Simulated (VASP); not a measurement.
# Ti7AlO15 (a cell with a defect) in VASP: single point with PBE

Aim: the single point of Ti7AlO15 (a cell with a defect) with PBE.

All numbers are computed with VASP 6.6.1; they aren't measurements. Logs are shortened: lines on timing, memory, paths and dates and some standing lists are left out, and cuts for length are marked.

## (1) The cell of the first run

The cell holds a defect, 23 atoms: a = 6.567 Å, b = 6.567 Å, c = 5.927 Å, α = 90.00°, β = 90.00°, γ = 90.00°.

## (2) Single point, PBE

INCAR

```
  PREC = Accurate
  ENCUT = 520
  EDIFF = 1E-6
  ISMEAR = -1
  SIGMA = 0.01
  LREAL = F
  LASPH = T
  NELM = 120
  ALGO = Normal
  ISIF = 2
  LWAVE = F
  LCHARG = T
  GGA = PE
  LELF = T
  LVHAR = T
  NBANDS = 106
  NELECT = 176.0
  GGA_COMPAT = F
```

KPOINTS

```
Automatic mesh
0
Gamma
  1 1 1
  0.25 0.25 0.25
```

POSCAR

```
Ti7AlO15
1.0
    4.6435389800      4.6435389800      0.0000000000
   -4.6435389800      4.6435389800      0.0000000000
    0.0000000000      0.0000000000      5.9273749100
Ti Al O
7 1 15
Direct
    0.0081626320      0.5089177694      0.0187177295
    0.5110398578     -0.0726668822      0.0152097685
    0.0092236762      0.0118714412      0.2585586408
    0.0004802372      0.5133539333      0.5086394982
    0.4956013097      0.0019666035      0.5162528179
    0.0042417002      0.0059376049      0.7610930755
    0.5009232204      0.5028135890      0.7113670156
    0.5217943707      0.4919003609      0.2768021299
    0.1937351024      0.4951500375      0.2469685185
    0.6888793254      0.0031185266      0.2339840184
   -0.0016195622      0.1952061787     -0.0054880956
   -0.0053653044      0.8051490503     -0.0077575657
    0.4951317325      0.5767307029      0.0033147895
    0.3096375429     -0.0084762937      0.2285016589
    0.8024377562      0.4960137106      0.2475291376
    0.1936921395      0.5021461024      0.7441560669
    0.6857169744     -0.0081740457      0.7593032444
    0.0030057893      0.1920982044      0.4989826095
    0.4974894170      0.6966687507      0.4851258852
   -0.0004340439      0.8096020118      0.4915233209
    0.4949690333      0.2929138758      0.4870975843
    0.3115355564     -0.0046258899      0.7616224836
    0.7935870714      0.4955742829      0.7297513766
```

Potentials or basis: VASP PAW PBE potentials, release 64 (Ti_sv, Al, O).

Launch:

```console
cat potpaw_PBE.64/Ti_sv/POTCAR potpaw_PBE.64/Al/POTCAR potpaw_PBE.64/O/POTCAR > POTCAR
mpirun -np 1 vasp_std > vasp.out
```

OUTCAR:

```text
PREC = Accurate
   ENCUT = 520
   EDIFF = 1E-6
   ISMEAR = -1
   LREAL = F
   LASPH = T
   NELM = 120
   ISIF = 2
   GGA = PE
   NELECT = 176.0

 ion  position               nearest neighbor table
   1  0.008  0.509  0.019-   9 1.82  15 1.92  12 1.95  16 2.03  11 2.07  23 2.22   4 2.90
   2  0.511  0.927  0.015-  10 1.81  14 1.88  17 1.95  22 2.04  13 2.31
   3  0.009  0.012  0.259-  18 1.85  20 1.92  11 1.98  14 1.99  12 2.08  10 2.11
   4  0.000  0.513  0.509-  16 1.89  23 1.89  20 1.95   9 2.01  15 2.02  18 2.11   1 2.90
   5  0.496  0.002  0.516-  22 1.89  17 1.91  21 1.92  19 2.01  14 2.10  10 2.10
   6  0.004  0.006  0.761-  11 1.86  12 1.90  18 1.98  22 2.02  20 2.05  17 2.09
   7  0.501  0.503  0.711-  13 1.80  19 1.85  21 1.92  23 1.93  16 2.03   8 2.58
   8  0.522  0.492  0.277-  13 1.72  21 1.81  19 1.83  15 1.85   9 2.16   7 2.58
   9  0.194  0.495  0.247-   1 1.82   4 2.01   8 2.16
  10  0.689  0.003  0.234-   2 1.81   5 2.10   3 2.11
  11  0.998  0.195  0.995-   6 1.86   3 1.98   1 2.07
  12  0.995  0.805  0.992-   6 1.90   1 1.95   3 2.08
  13  0.495  0.577  0.003-   8 1.72   7 1.80   2 2.31
  14  0.310  0.992  0.229-   2 1.88   3 1.99   5 2.10
  15  0.802  0.496  0.248-   8 1.85   1 1.92   4 2.02
  16  0.194  0.502  0.744-   4 1.89   7 2.03   1 2.03
  17  0.686  0.992  0.759-   5 1.91   2 1.95   6 2.09
  18  0.003  0.192  0.499-   3 1.85   6 1.98   4 2.11
  19  0.497  0.697  0.485-   8 1.83   7 1.85   5 2.01
  20  1.000  0.810  0.492-   3 1.92   4 1.95   6 2.05
  21  0.495  0.293  0.487-   8 1.81   7 1.92   5 1.92
  22  0.312  0.995  0.762-   5 1.89   6 2.02   2 2.04
  23  0.794  0.496  0.730-   4 1.89   7 1.93   1 2.22

  LATTYP: Found a simple tetragonal cell.
 ALAT       =     6.5669558029
 C/A-ratio  =     0.9026061828

  Lattice vectors:

 A1 = (   4.6435389800,   4.6435389800,   0.0000000000)
 A2 = (  -4.6435389800,   4.6435389800,   0.0000000000)
 A3 = (   0.0000000000,   0.0000000000,   5.9273749100)

Analysis of symmetry for initial positions (statically):
=====================================================================
 Subroutine PRICEL returns:
 Original cell was already a primitive cell.

 Routine SETGRP: Setting up the symmetry group for a
 simple tetragonal supercell.

 Subroutine GETGRP returns: Found  1 space group operations
 (whereof  1 operations were pure point group operations)
 out of a pool of 16 trial point group operations.

The static configuration has the point symmetry C_1 .

Analysis of symmetry for dynamics (positions and initial velocities):
=====================================================================
 Subroutine PRICEL returns:
 Original cell was already a primitive cell.

 Routine SETGRP: Setting up the symmetry group for a
 simple tetragonal supercell.

 Subroutine GETGRP returns: Found  1 space group operations
 (whereof  1 operations were pure point group operations)
 out of a pool of 16 trial point group operations.

The dynamic configuration has the point symmetry C_1 .

 Subroutine INISYM returns: Found  1 space group operations
 (whereof  1 operations are pure point group operations),
 and found     1 'primitive' translations

----------------------------------------------------------------------------------------

                                     Primitive cell

  volume of cell :     255.6175

  direct lattice vectors                    reciprocal lattice vectors
     4.643538980  4.643538980  0.000000000     0.107676495  0.107676495  0.000000000
    -4.643538980  4.643538980  0.000000000    -0.107676495  0.107676495  0.000000000
     0.000000000  0.000000000  5.927374910     0.000000000  0.000000000  0.168708748

  length of vectors
     6.566955803  6.566955803  5.927374910     0.152277559  0.152277559  0.168708748

  position of ions in fractional coordinates (direct lattice)
     0.008162632  0.508917769  0.018717729
     0.511039858  0.927333118  0.015209769
     0.009223676  0.011871441  0.258558641
     0.000480237  0.513353933  0.508639498
     0.495601310  0.001966604  0.516252818
     0.004241700  0.005937605  0.761093076
[... 15 lines left out ...]
     0.311535556  0.995374110  0.761622484
     0.793587071  0.495574283  0.729751377

  ion indices of the primitive-cell ions
   primitive index   ion index
                 1           1
                 2           2
                 3           3
                 4           4
                 5           5
                 6           6
[... 15 lines left out ...]
                22          22
                23          23

----------------------------------------------------------------------------------------

 KPOINTS: Automatic mesh

Automatic generation of k-mesh.
 Grid dimensions read from file:
 generate k-points for:    1    1    1

 Generating k-lattice:

  Cartesian coordinates                     Fractional coordinates (reciprocal lattice)
     0.107676495  0.107676495  0.000000000     1.000000000  0.000000000  0.000000000
    -0.107676495  0.107676495  0.000000000     0.000000000  1.000000000  0.000000000
     0.000000000  0.000000000  0.168708748     0.000000000  0.000000000  1.000000000

  Length of vectors
     0.152277559  0.152277559  0.168708748

  Shift w.r.t. Gamma in fractional coordinates (k-lattice)
     0.250000000  0.250000000  0.250000000

 Subroutine IBZKPT returns following result:
 ===========================================

 Found      4 irreducible k-points:

 Following reciprocal coordinates:
            Coordinates               Weight
  0.250000  0.250000  0.250000      2.000000
 -0.250000  0.250000  0.250000      2.000000
 -0.250000 -0.250000  0.250000      2.000000
  0.250000 -0.250000  0.250000      2.000000
   k-points           NKPTS =      4   k-points in BZ     NKDIM =      4   number of bands    NBANDS=    106
   number of dos      NEDOS =    301   number of ions     NIONS =     23
   total plane-waves  NPLWV = 120000
   dimension x,y,z NGX =    50 NGY =   50 NGZ =   48
   dimension x,y,z NGXF=   100 NGYF=  100 NGZF=   96
   ions per type =               7   1  15
   NGX,Y,Z   is equivalent  to a cutoff of  12.66, 12.66, 13.46 a.u.
   NGXF,Y,Z  is equivalent  to a cutoff of  25.32, 25.32, 26.93 a.u.
 SYSTEM =  unknown system
   PREC   = accura    normal or accurate (medium, high low for compatibility)
   ISTART =      0    job   : 0-new  1-cont  2-samecut
   ICHARG =      2    charge: 1-file 2-atom 10-const
   ISPIN  =      1    spin polarized calculation?
   LNONCOLLINEAR =      F non collinear calculations
   LSORBIT =      F    spin-orbit coupling
   LASPH  =      T    aspherical Exc in radial PAW
   ENCUT  =  520.0 eV  38.22 Ry    6.18 a.u.  12.21 12.21 11.02*2*pi/ulx,y,z
   NELM   =    120;   NELMIN=  2; NELMDL= -5     # of ELM steps
   EDIFF  = 0.1E-05   stopping-criterion for ELM
   LREAL  =      F    real-space projection
   EDIFFG = 0.1E-04   stopping-criterion for IOM
   NSW    =      0    number of steps for IOM
   IBRION =     -1    ionic relax: 0-MD 1-quasi-New 2-CG
   NFREE  =      0    steps in history (QN), initial steepest desc. (CG)
   ISIF   =      2    stress and relaxation
   ISYM   =      2    0-nonsym 1-usesym 2-fastsym
   POTIM  = 0.5000    time-step for ionic-motion
   TEBEG  =    0.0;   TEEND  =   0.0 temperature during run
   PSTRESS=    0.0 pullay stress
   NELECT =     176.0000    total number of electrons
   NUPDOWN=      -1.0000    fix difference up-down
   EMIN   =  10.00;   EMAX   =-10.00  energy-range for DOS
   EFERMI =   0.00;   METHOD = LEGACY
   ISMEAR =    -1;   SIGMA  =   0.01  broadening in eV -4-tet -1-fermi 0-gaus
   EFERMI_NEDOS =   21; number of points for ismear=-14 and -15
   IALGO  =     38    algorithm
   IMIX   =      4    mixing-type and parameters
     AMIX     =   0.40;   BMIX     =  1.00
     AMIX_MAG =   1.60;   BMIX_MAG =  1.00
  volume/ion in A,a.u.               =      11.11        75.00
  Fermi-wavevector in a.u.,A,eV,Ry     =   1.445602  2.731792 28.432996  2.089766
  Thomas-Fermi vector in A             =   2.563766
   LORBIT       =      0    0 simple, 1 ext, 2 COOP (PROOUT), +10 PAW based schemes
   GGA     = PE    functional components
   LHFCALC =     F    Hartree Fock is set to
   AEXX    =    0.0000 exact exchange contribution
   IVDW    =     0    specifies the selected vdW correction
   LEPSILON=     F    determine dielectric tensor
   LRPA    =     F    only Hartree local field effects (RPA)
 non-spin polarized calculation
  energy-cutoff  :      520.00
  volume of cell :      255.62
 maximum number of plane-waves:      6869
 NGX is ok and might be reduce to    50
   NGX = 25   NGY = 25   NGZ = 23

 number of electron     175.9999996 magnetization

 Free energy of the ion-electron system (eV)
  ---------------------------------------------------
  ext. energy  EPLUGINS =         0.00000000
  ---------------------------------------------------
  free energy    TOTEN  =      -206.27281346 eV

  energy without entropy =     -206.27281346  energy(sigma->0) =     -206.27281346

 E-fermi :   4.1265     XC(G=0): -10.8539

 val. band max:        3.8704352281   @ k =  -0.2500  -0.2500   0.2500
 cond. band min:       6.1865855369   @ k =  -0.2500   0.2500   0.2500
 fundamental gap:      2.3161503088
 Fermi energy:         4.1264793692

 k-point     1 :       0.2500    0.2500    0.2500
  band No.  band energies     occupation
      1     -53.0361      2.00000
      2     -53.0038      2.00000
      3     -52.5330      2.00000
      4     -52.5052      2.00000
      5     -52.4539      2.00000
      6     -52.2167      2.00000
[... 92 lines left out ...]
     99       7.2896      0.00000
    100       7.4126      0.00000

 k-point     2 :      -0.2500    0.2500    0.2500
  band No.  band energies     occupation
      1     -53.0361      2.00000
      2     -53.0038      2.00000
      3     -52.5330      2.00000
      4     -52.5052      2.00000
      5     -52.4539      2.00000
      6     -52.2167      2.00000
[... 92 lines left out ...]
     99       7.2986      0.00000
    100       7.3769      0.00000

 k-point     3 :      -0.2500   -0.2500    0.2500
  band No.  band energies     occupation
      1     -53.0361      2.00000
      2     -53.0038      2.00000
      3     -52.5330      2.00000
      4     -52.5052      2.00000
      5     -52.4539      2.00000
      6     -52.2167      2.00000
[... 92 lines left out ...]
     99       7.3025      0.00000
    100       7.3780      0.00000

 k-point     4 :       0.2500   -0.2500    0.2500
  band No.  band energies     occupation
      1     -53.0361      2.00000
      2     -53.0038      2.00000
      3     -52.5330      2.00000
      4     -52.5052      2.00000
      5     -52.4539      2.00000
      6     -52.2167      2.00000
[... 92 lines left out ...]
     99       7.3115      0.00000
    100       7.3667      0.00000
 [bands above 100 left out]

------------------------ aborting loop because EDIFF is reached ----------------------------------------

  FORCE on cell =-STRESS in cart. coord.  units (eV):
  Direction    XX          YY          ZZ          XY          YZ          ZX
  --------------------------------------------------------------------------------------
  -------------------------------------------------------------------------------------
  Total       -9.4001960    -10.0008798     -1.0448638     -1.4347583      1.1405004     -0.2968041
  in kB      -58.9192090    -62.6842170     -6.5490707     -8.9928789      7.1485085     -1.8603297
  external PRESSURE =     -42.7174989 kB  Pullay stress =       0.0000000 kB

 VOLUME and BASIS-vectors are now :
 -----------------------------------------------------------------------------
  energy-cutoff  :      520.00
  volume of cell :      255.62
      direct lattice vectors                 reciprocal lattice vectors
     4.643538980  4.643538980  0.000000000     0.107676495  0.107676495  0.000000000
    -4.643538980  4.643538980  0.000000000    -0.107676495  0.107676495  0.000000000
     0.000000000  0.000000000  5.927374910     0.000000000  0.000000000  0.168708748

 POSITION                                       TOTAL-FORCE (eV/Angst)
 -----------------------------------------------------------------------------------
     -2.32528      2.40108      0.11095         0.073595     -0.229997     -0.173500
     -1.93307      6.67914      0.09015         0.716376     -1.032188     -0.139215
     -0.01229      0.09796      1.53257        -0.021429     -0.217193     -0.187852
     -2.38155      2.38601      3.01490         0.058979     -0.183629     -0.177751
      2.29221      2.31048      3.06002        -0.177690      0.104385     -0.110370
     -0.00787      0.04727      4.51128         0.045588     -0.172873     -0.166004
[... 15 lines left out ...]
     -3.17543      6.06869      4.51442         0.109879     -0.020994      0.101808
      1.38383      5.98627      4.32551         0.137936     -0.076228      0.283737
 -----------------------------------------------------------------------------------
    total drift:                               -0.000731      0.000393      0.000412

  FREE ENERGIE OF THE ION-ELECTRON SYSTEM (eV)
  ---------------------------------------------------
  free  energy   TOTEN  =      -206.2728134644 eV

  energy  without entropy=     -206.2728134644  energy(sigma->0) =     -206.27281346
```

It took 4.5 min on 1 thread of Intel Xeon (Emerald Rapids), shared host; peak memory 0.37 GiB.

What came out:

* Free energy: -206.2728 eV
* Largest force: 2.604 eV/Å

Forces in eV/Å, atoms in the order of the input:
```
Ti   0.074 -0.230 -0.173
Ti   0.716 -1.032 -0.139
Ti  -0.021 -0.217 -0.188
Ti   0.059 -0.184 -0.178
Ti  -0.178  0.104 -0.110
Ti   0.046 -0.173 -0.166
Ti  -0.214  0.103 -0.046
Al  -0.127 -0.077 -0.150
O    0.276  0.137  0.118
O    0.210 -0.065 -0.018
O   -0.004  0.043  0.049
O    0.066  0.011  0.124
O   -1.750  1.925  0.117
O    0.078  0.050  0.092
O    0.126 -0.154  0.003
O    0.280 -0.150  0.003
O    0.032  0.056  0.089
O   -0.037  0.054  0.051
O    0.096 -0.076  0.106
O    0.021 -0.011  0.125
O    0.003 -0.018 -0.094
O    0.110 -0.021  0.102
O    0.138 -0.076  0.284
```

Levels at points of the mesh, in eV from the Fermi level:
```
           k point  band 84  band 85  band 86  band 87  band 88  band 89  band 90  band 91  band 92  band 93
(0.25, 0.25, 0.25)    -0.90    -0.74    -0.69    -0.61    -0.30     2.07     2.33     2.52     2.57     2.66
```

Caveat: the cell carries a net charge on a neutralising background, which shifts energy and pressure; the cell is charged against a uniform background, so pressure and absolute levels hang on convention.
